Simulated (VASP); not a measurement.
# GaAs (F-43m) in VASP: single point with PBE

Aim: the single point of GaAs with PBE.

Everything below comes from runs of VASP 6.6.1. Logs are shortened: lines on timing, memory, paths and dates and some standing lists are left out, and cuts for length are marked.

**1. The cell of the first run**

The structure is cubic, space group F-43m (No. 216). Conventional cell: a = 5.666 Å, b = 5.666 Å, c = 5.666 Å, α = 90.00°, β = 90.00°, γ = 90.00°. Within 3.2 Å of Ga (site symmetry -43m) lie 4 As at 2.45 Å. As (site symmetry -43m) has 4 Ga at 2.45 Å within 3.2 Å.

**2. Single point, PBE**

File INCAR:

```
SYSTEM = GaAs
PREC     = Accurate       ! precision mode
ENCUT    = 500            ! plane-wave cutoff, eV
EDIFF    = 1E-6           ! SCF threshold, eV
ISMEAR   = 0              ! smearing method
SIGMA    = 0.01           ! smearing width, eV
LREAL    = .False.        ! projectors in reciprocal space
LASPH    = .True.         ! aspherical terms in the spheres
NELM     = 120            ! most SCF steps
ALGO     = Normal         ! electronic algorithm
ISIF     = 2              ! what is computed and relaxed
LWAVE    = .False.        ! write WAVECAR
LCHARG   = .False.        ! write CHGCAR
GGA      = PE             ! functional
NBANDS   = 16             ! bands
GGA_COMPAT= .False.
```

File KPOINTS:

```
Automatic mesh
0
Gamma
  8 8 8
  0 0 0
```

File POSCAR:

```
GaAs
1.0
    0.0000000000      2.8330850947      2.8330850947
    2.8330850947      0.0000000000      2.8330850947
    2.8330850947      2.8330850947      0.0000000000
Ga As
1 1
Direct
    0.0000000000      0.0000000000      0.0000000000
    0.2500000000      0.2500000000      0.2500000000
```

Potentials or basis: VASP PAW PBE potentials, release 64 (Ga_d, As).

Run with:

```bash
cat potpaw_PBE.64/Ga_d/POTCAR potpaw_PBE.64/As/POTCAR > POTCAR
mpirun -np 1 vasp_std > vasp.out
```

OUTCAR:

```text
SYSTEM = GaAs
   PREC = Accurate
   ENCUT = 500
   EDIFF = 1E-6
   ISMEAR = 0
   LREAL = .False.
   LASPH = .True.
   NELM = 120
   ISIF = 2
   GGA = PE

 ion  position               nearest neighbor table
   1  0.000  0.000  0.000-   2 2.45   2 2.45   2 2.45   2 2.45
   2  0.250  0.250  0.250-   1 2.45   1 2.45   1 2.45   1 2.45

  LATTYP: Found a face centered cubic cell.
 ALAT       =     5.6661701894

  Lattice vectors:

 A1 = (   0.0000000000,   2.8330850947,   2.8330850947)
 A2 = (   2.8330850947,   0.0000000000,   2.8330850947)
 A3 = (   2.8330850947,   2.8330850947,   0.0000000000)

Analysis of symmetry for initial positions (statically):
=====================================================================
 Subroutine PRICEL returns:
 Original cell was already a primitive cell.

 Routine SETGRP: Setting up the symmetry group for a
 face centered cubic supercell.

 Subroutine GETGRP returns: Found 24 space group operations
 (whereof 24 operations were pure point group operations)
 out of a pool of 48 trial point group operations.

The static configuration has the point symmetry T_d .

Analysis of symmetry for dynamics (positions and initial velocities):
=====================================================================
 Subroutine PRICEL returns:
 Original cell was already a primitive cell.

 Routine SETGRP: Setting up the symmetry group for a
 face centered cubic supercell.

 Subroutine GETGRP returns: Found 24 space group operations
 (whereof 24 operations were pure point group operations)
 out of a pool of 48 trial point group operations.

The dynamic configuration has the point symmetry T_d .

 Subroutine INISYM returns: Found 24 space group operations
 (whereof 24 operations are pure point group operations),
 and found     1 'primitive' translations

----------------------------------------------------------------------------------------

                                     Primitive cell

  volume of cell :      45.4788

  direct lattice vectors                    reciprocal lattice vectors
     0.000000000  2.833085095  2.833085095    -0.176486051  0.176486051  0.176486051
     2.833085095  0.000000000  2.833085095     0.176486051 -0.176486051  0.176486051
     2.833085095  2.833085095  0.000000000     0.176486051  0.176486051 -0.176486051

  length of vectors
     4.006587364  4.006587364  4.006587364     0.305682807  0.305682807  0.305682807

  position of ions in fractional coordinates (direct lattice)
     0.000000000  0.000000000  0.000000000
     0.250000000  0.250000000  0.250000000

  ion indices of the primitive-cell ions
   primitive index   ion index
                 1           1
                 2           2

----------------------------------------------------------------------------------------

 KPOINTS: Automatic mesh

Automatic generation of k-mesh.
 Grid dimensions read from file:
 generate k-points for:    8    8    8

 Generating k-lattice:

  Cartesian coordinates                     Fractional coordinates (reciprocal lattice)
    -0.022060756  0.022060756  0.022060756     0.125000000  0.000000000  0.000000000
     0.022060756 -0.022060756  0.022060756     0.000000000  0.125000000  0.000000000
     0.022060756  0.022060756 -0.022060756     0.000000000  0.000000000  0.125000000

  Length of vectors
     0.038210351  0.038210351  0.038210351

  Shift w.r.t. Gamma in fractional coordinates (k-lattice)
     0.000000000  0.000000000  0.000000000

 Subroutine IBZKPT returns following result:
 ===========================================

 Found     29 irreducible k-points:

 Following reciprocal coordinates:
            Coordinates               Weight
  0.000000  0.000000  0.000000      1.000000
  0.125000  0.000000  0.000000      8.000000
  0.250000  0.000000  0.000000      8.000000
  0.375000  0.000000  0.000000      8.000000
  0.500000  0.000000  0.000000      4.000000
  0.125000  0.125000  0.000000      6.000000
[... 16 lines left out ...]
  0.500000  0.250000  0.125000     48.000000
 -0.375000  0.250000  0.125000     24.000000
 [... further k-points ...]
   k-points           NKPTS =     29   k-points in BZ     NKDIM =     29   number of bands    NBANDS=     16
   number of dos      NEDOS =    301   number of ions     NIONS =      2
   total plane-waves  NPLWV =  27000
   dimension x,y,z NGX =    30 NGY =   30 NGZ =   30
   dimension x,y,z NGXF=    60 NGYF=   60 NGZF=   60
   ions per type =               1   1
   NGX,Y,Z   is equivalent  to a cutoff of  12.45, 12.45, 12.45 a.u.
   NGXF,Y,Z  is equivalent  to a cutoff of  24.90, 24.90, 24.90 a.u.
 SYSTEM =  GaAs
   PREC   = accura    normal or accurate (medium, high low for compatibility)
   ISTART =      0    job   : 0-new  1-cont  2-samecut
   ICHARG =      2    charge: 1-file 2-atom 10-const
   ISPIN  =      1    spin polarized calculation?
   LNONCOLLINEAR =      F non collinear calculations
   LSORBIT =      F    spin-orbit coupling
   LASPH  =      T    aspherical Exc in radial PAW
   ENCUT  =  500.0 eV  36.75 Ry    6.06 a.u.   7.30  7.30  7.30*2*pi/ulx,y,z
   NELM   =    120;   NELMIN=  2; NELMDL= -5     # of ELM steps
   EDIFF  = 0.1E-05   stopping-criterion for ELM
   LREAL  =      F    real-space projection
   EDIFFG = 0.1E-04   stopping-criterion for IOM
   NSW    =      0    number of steps for IOM
   IBRION =     -1    ionic relax: 0-MD 1-quasi-New 2-CG
   NFREE  =      0    steps in history (QN), initial steepest desc. (CG)
   ISIF   =      2    stress and relaxation
   ISYM   =      2    0-nonsym 1-usesym 2-fastsym
   POTIM  = 0.5000    time-step for ionic-motion
   TEBEG  =    0.0;   TEEND  =   0.0 temperature during run
   PSTRESS=    0.0 pullay stress
   NELECT =      18.0000    total number of electrons
   NUPDOWN=      -1.0000    fix difference up-down
   EMIN   =  10.00;   EMAX   =-10.00  energy-range for DOS
   EFERMI =   0.00;   METHOD = LEGACY
   ISMEAR =     0;   SIGMA  =   0.01  broadening in eV -4-tet -1-fermi 0-gaus
   EFERMI_NEDOS =   21; number of points for ismear=-14 and -15
   IALGO  =     38    algorithm
   IMIX   =      4    mixing-type and parameters
     AMIX     =   0.40;   BMIX     =  1.00
     AMIX_MAG =   1.60;   BMIX_MAG =  1.00
  volume/ion in A,a.u.               =      22.74       153.45
  Fermi-wavevector in a.u.,A,eV,Ry     =   1.201977  2.271407 19.656990  1.444748
  Thomas-Fermi vector in A             =   2.337771
   LORBIT       =      0    0 simple, 1 ext, 2 COOP (PROOUT), +10 PAW based schemes
   GGA     = PE    functional components
   LHFCALC =     F    Hartree Fock is set to
   AEXX    =    0.0000 exact exchange contribution
   IVDW    =     0    specifies the selected vdW correction
   LEPSILON=     F    determine dielectric tensor
   LRPA    =     F    only Hartree local field effects (RPA)
 non-spin polarized calculation
 Gauss-broadening in eV      SIGMA  =   0.01
  energy-cutoff  :      500.00
  volume of cell :       45.48
 maximum number of plane-waves:      1174
 NGX is ok and might be reduce to    30
   NGX = 15   NGY = 15   NGZ = 15

 number of electron      17.9999990 magnetization

 Free energy of the ion-electron system (eV)
  ---------------------------------------------------
  ext. energy  EPLUGINS =         0.00000000
  ---------------------------------------------------
  free energy    TOTEN  =        -8.25301983 eV

  energy without entropy =       -8.25301983  energy(sigma->0) =       -8.25301983

 E-fermi :   3.9663     XC(G=0):  -9.5577

 val. band max:        3.8709910265   @ k =   0.0000   0.0000   0.0000
 cond. band min:       4.3411897479   @ k =   0.0000   0.0000   0.0000
 fundamental gap:      0.4701987214
 Fermi energy:         3.9663133777

 k-point     1 :       0.0000    0.0000    0.0000
  band No.  band energies     occupation
      1     -10.9264      2.00000
      2     -10.9264      2.00000
      3     -10.9264      2.00000
      4     -10.8488      2.00000
      5     -10.8488      2.00000
      6      -8.8073      2.00000
[... 8 lines left out ...]
     15      13.9767      0.00000
     16      13.9767      0.00000

 k-point     2 :       0.1250    0.0000    0.0000
  band No.  band energies     occupation
      1     -10.9394      2.00000
      2     -10.9229      2.00000
      3     -10.9229      2.00000
      4     -10.8490      2.00000
      5     -10.8490      2.00000
      6      -8.6266      2.00000
[... 8 lines left out ...]
     15      13.1288      0.00000
     16      13.1288      0.00000

 k-point     3 :       0.2500    0.0000    0.0000
  band No.  band energies     occupation
      1     -10.9680      2.00000
      2     -10.9154      2.00000
      3     -10.9154      2.00000
      4     -10.8485      2.00000
      5     -10.8485      2.00000
      6      -8.1218      2.00000
[... 8 lines left out ...]
     15      12.8876      0.00000
     16      12.8876      0.00000

 k-point     4 :       0.3750    0.0000    0.0000
  band No.  band energies     occupation
      1     -10.9936      2.00000
      2     -10.9094      2.00000
      3     -10.9094      2.00000
      4     -10.8465      2.00000
      5     -10.8465      2.00000
      6      -7.4466      2.00000
[... 8 lines left out ...]
     15      14.0423      0.00000
     16      14.0423      0.00000
[... 324 lines left out ...]
 k-point    22 :       0.3750    0.2500    0.1250
  band No.  band energies     occupation
      1     -10.9898      2.00000
      2     -10.9064      2.00000
      3     -10.9037      2.00000
      4     -10.8566      2.00000
      5     -10.8438      2.00000
      6      -7.6964      2.00000
[... 8 lines left out ...]
     15      14.7662      0.00000
     16      15.2486      0.00000

 k-point    23 :       0.5000    0.2500    0.1250
  band No.  band energies     occupation
      1     -11.0059      2.00000
      2     -10.9028      2.00000
      3     -10.8972      2.00000
      4     -10.8554      2.00000
      5     -10.8441      2.00000
      6      -7.0720      2.00000
[... 8 lines left out ...]
     15      14.6689      0.00000
     16      16.1074      0.00000

 k-point    24 :      -0.3750    0.2500    0.1250
  band No.  band energies     occupation
      1     -11.0119      2.00000
      2     -10.9021      2.00000
      3     -10.8947      2.00000
      4     -10.8530      2.00000
      5     -10.8454      2.00000
      6      -6.7243      2.00000
[... 8 lines left out ...]
     15      15.4632      0.00000
     16      15.9683      0.00000

 [... further k-points ...]
[... 5 lines left out ...]
  --------------------------------------------------------------------------------------
  -------------------------------------------------------------------------------------
  Total        0.8342115      0.8342115      0.8342115      0.0000000      0.0000000      0.0000000
  in kB       29.3885310     29.3885310     29.3885310      0.0000000      0.0000000      0.0000000
  external PRESSURE =      29.3885310 kB  Pullay stress =       0.0000000 kB

 VOLUME and BASIS-vectors are now :
 -----------------------------------------------------------------------------
  energy-cutoff  :      500.00
  volume of cell :       45.48
      direct lattice vectors                 reciprocal lattice vectors
     0.000000000  2.833085095  2.833085095    -0.176486051  0.176486051  0.176486051
     2.833085095  0.000000000  2.833085095     0.176486051 -0.176486051  0.176486051
     2.833085095  2.833085095  0.000000000     0.176486051  0.176486051 -0.176486051

 POSITION                                       TOTAL-FORCE (eV/Angst)
 -----------------------------------------------------------------------------------
      0.00000      0.00000      0.00000         0.000000      0.000000      0.000000
      1.41654      1.41654      1.41654        -0.000000     -0.000000     -0.000000
 -----------------------------------------------------------------------------------
    total drift:                               -0.000000     -0.000000      0.000000

  FREE ENERGIE OF THE ION-ELECTRON SYSTEM (eV)
  ---------------------------------------------------
  free  energy   TOTEN  =        -8.2530198270 eV

  energy  without entropy=       -8.2530198270  energy(sigma->0) =       -8.25301983
```

Wall time 20 s (1 thread of Intel Xeon 6975P-C, shared host); peak memory 0.18 GiB.

What came out:

```
Free energy            : -8.2530 eV
Pressure               : 2.9 GPa
Band gap on the k mesh : 0.47 eV, direct
```

Levels at points of the mesh, in eV from the valence-band top:
```
           k point  band 7  band 8  band 9  band 10  band 11  band 12
(0.00, 0.00, 0.00)    0.00    0.00    0.00     0.47     3.73     3.73
(0.50, 0.00, 0.00)   -6.60   -1.13   -1.13     0.98     4.63     4.63
(0.50, 0.50, 0.00)   -6.79   -2.66   -2.66     1.48     1.66    10.11
```

PBE gaps usually lie below the measured ones, often by a third to a half.
